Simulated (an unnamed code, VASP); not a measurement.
**NaH in VASP and in the unnamed code**

```
Na H
1.0
     0.00000    2.47211    2.47211
     2.47211    0.00000    2.47211
     2.47211    2.47211    0.00000
Na H
1 1
Direct
  0.00000 0.00000 0.00000
  0.50000 0.50000 0.50000
```

Alike in both runs: task electric field gradients; functional LDA; k mesh 9 × 9 × 9; occupations fermi-dirac, width 0.03 eV; non-collinear spin, spin-orbit coupling.

|  | VASP | unnamed code |
| --- | --- | --- |
| version | VASP 6.6.1 | unnamed code |
| potentials or method | VASP PAW LDA potentials, release 64 (Na_pv, H) | PAW with the unnamed code's default frozen-core files, scalar-relativistic |
| plane-wave cutoff (eV) | 400 | 420 |
| valence electrons in the cell | 8 | 10 |

VASP gave:

* pressure (GPa): -3.7

Q: Which values does the unnamed code return?

A: Pressure (GPa): -3.2.

LDA's correlation is that of Perdew and Zunger in VASP and of Perdew and Wang (1992) in the unnamed code. VASP's potentials hold 8 valence electrons a cell and the unnamed code's 10, so a difference there can come from the potentials and not from the codes.

Cost of the runs:

- unnamed code: 2.1 s of wall time on 1 thread of an Intel Xeon Platinum 8488C (Sapphire Rapids), started by `dft run input.yaml --threads 1 --pin off --max-ram 2048MiB --backend cpu --events-out ev --progress --plain --runs-dir out`.

Each run was timed once on a host shared with other jobs, which can slow it. A time includes anything else that the run computed. The unnamed code was a development build.
